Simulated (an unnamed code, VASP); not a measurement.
## Ni in VASP and in the unnamed code

```
CELL_PARAMETERS angstrom
2.37239 0.00000 0.00000
-1.18620 2.05455 0.00000
0.00000 0.00000 3.97727
ATOMIC_POSITIONS crystal
Ni 0.33333 0.66667 0.25000
Ni 0.66667 0.33333 0.75000
```

Alike in both runs: task single point; functional r2SCAN; k mesh 17 × 17 × 9; occupations fermi-dirac, width 0.05 eV; collinear spin.

```csv
,VASP,unnamed code
version,VASP 6.6.1,unnamed code
potentials or method,"VASP PAW PBE potentials, release 64 (Ni)","plane waves (500 eV) with PAW, scalar-relativistic"
plane-wave cutoff (eV),520,500
valence electrons in the cell,20,36
```

VASP gave:

| Item | Value |
| --- | --- |
| pressure (GPa) | 22.6 |
| traceless stress, the component that is largest in VASP (GPa) | -2.89 |
| net moment per atom (μB) | 0.67 |
| size of the moment on the site where the two differ most (μB) | 0.68 |

Q: Which values does the unnamed code return?

A: Pressure (GPa): 22.3; traceless stress, the component that is largest in VASP (GPa): -2.89; net moment per atom (μB): 0.68; size of the moment on the site where the two differ most (μB): 0.74.

VASP's potentials were made for PBE, not for r2SCAN. Site moments also hang on the region over which each program counts them. VASP's potentials hold 20 valence electrons a cell and the unnamed code's 36, so a difference there can come from the potentials and not from the codes. The unnamed code's warnings: stability check not made.

Cost of the runs:

|  | VASP | unnamed code |
| --- | --- | --- |
| wall time | not given | 74 s |
| run on | 1 core | 1 thread |
| processor | Intel Xeon 8259CL | Intel Xeon Platinum 8259CL (Skylake/Cascade Lake) |
| launch command | `mpirun -np 1 vasp_std > vasp.out` | `dft run input.yaml --threads 1 --pin off --max-ram 3584MiB --backend cpu --events-out ev --progress --plain --runs-dir out` |

Each run was timed once on a host shared with other jobs, which can slow it. A run may also have computed things that aren't shown. The unnamed code was a development build. These times show the scale of the cost.
